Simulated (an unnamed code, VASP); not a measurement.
# La4O in VASP and in the unnamed code

INCAR

```
  ALGO = Normal
  EDIFF = 1E-7
  EDIFFG = -0.04
  ENCUT = 600
  GGA = PE
  IBRION = 2
  ISIF = 3
  ISMEAR = 0
  LASPH = T
  LCHARG = F
  LREAL = F
  LWAVE = F
  NELM = 100
  NSW = 90
  PREC = Accurate
  SIGMA = 0.1
```

The input KPOINTS:

```
k-points
0
Gamma
  6 6 6
```

Contents of POSCAR:

```
La4O
1.0
   -4.7062223670      4.7062223670      1.9140437491
    4.7062223670     -4.7062223670      1.9140437491
    4.7062223670      4.7062223670     -1.9140437491
La O
4 1
Direct
    0.5000000000      0.7557251628      0.2557251628
    0.5000000000      0.2442748372      0.7442748372
    0.7557251628      0.5000000000      0.2557251628
    0.2442748372      0.5000000000      0.7442748372
    0.5000000000      0.5000000000      0.0000000000
```

Input for the unnamed code:

```yaml
crystal:
  lattice:
    - [-4.706222367, 4.706222367, 1.9140437491]
    - [4.706222367, -4.706222367, 1.9140437491]
    - [4.706222367, 4.706222367, -1.9140437491]
  atoms:
    - { symbol: La, position: [0.5, 0.7557251628, 0.2557251628] }
    - { symbol: La, position: [0.5, 0.2442748372, 0.7442748372] }
    - { symbol: La, position: [0.7557251628, 0.5, 0.2557251628] }
    - { symbol: La, position: [0.2442748372, 0.5, 0.7442748372] }
    - { symbol: O, position: [0.5, 0.5, 0.0] }
basis:
  ecutwfc: 420
kpoints:
  mp_grid: { grid: [6, 6, 6] }
hamiltonian:
  xc: pbe
scf:
  occupations: { method: gaussian, width: 0.1 }
  lower_state_search: "off"
output:
  forces: true
  stress: true
  eigenvalues: true
relax:
  adjacent_minimum: "off"
  f_tol: 0.04
  max_steps: 70
  cell: { stress_tol: 0.4 }
```

Alike in both runs: task relaxation of cell and atoms; functional PBE; k mesh 6 × 6 × 6; occupations gaussian, width 0.1 eV; no spin polarisation.

|  | VASP | unnamed code |
| --- | --- | --- |
| version | VASP 6.6.1 | unnamed code |
| potentials or method | VASP PAW PBE potentials, release 64 (La, O) | scalar-relativistic, plane waves, PAW |
| plane-wave cutoff (eV) | 600 | 420 |
| valence electrons in the cell | 50 | 50 |

```csv
,VASP,unnamed code,unnamed code less VASP
"gap on the k mesh at the Fermi level, each at its own relaxed structure (eV)",none,none,-
relaxed volume (Å³/atom),33.91,33.91,0.000
relaxed length of the cell vector where the two differ most in proportion (Å),6.925,6.925,0.0000
```

A gap of «none» marks a metal or a gap that the smearing closes.

Spin-orbit coupling is off throughout. Noted on VASP's run: the relaxation stopped at its first step, so nothing moved.

Run times:

- unnamed code: 61 s of wall time on 1 thread of an Intel Xeon at 2.5 GHz (Skylake/Cascade Lake), started by `dft run input.yaml --threads 1 --pin off --max-ram 2560MiB --backend cpu --events-out ev --progress --plain --runs-dir out`.

Each time is that of a single run on a shared host, so it is rough. The unnamed code's time covers its whole relaxation, of 2 steps. The unnamed code was a development build. These times show the scale of the cost.
